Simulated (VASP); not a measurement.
Crystal: Ti.

```
Ti
1.0
     2.95000    0.00000    0.00000
    -1.47500    2.55477    0.00000
     0.00000    0.00000    4.68000
Ti
2
Direct
  0.33333 0.66667 0.25000
  0.66667 0.33333 0.75000
```

Base run:

| Item | Value |
| --- | --- |
| Program | VASP 6.6.1 |
| Functional | RPBE |
| Potentials or basis | VASP PAW PBE potentials, release 64 (Ti_sv) |
| Cutoff | 500 eV |
| k mesh | 9 × 9 × 5 |
| Occupations | methfessel-paxton, width 0.1 eV |
| Spin | no spin polarisation |

Its results: band gap on the k mesh zero (bands 12 and 13 overlap by 1.05 eV); pressure 1.2 GPa.

Task: The run is repeated on the same cell with these changes: functional from RPBE to BLYP. What comes out?

Result: Band gap on the k mesh zero (bands 12 and 13 overlap by 0.99 eV); pressure 0.7 GPa.

Caveats: the PAW data sets were made with another functional, which shifts forces and pressure a little.

Time and hardware: of two timed runs behind this (inputs of 2 atoms), the shorter took 16 s of wall time and the longer 32 s, on one MPI rank of Intel Xeon (Emerald Rapids) or Intel Xeon 8481C. The hosts were shared, so the times are rough.
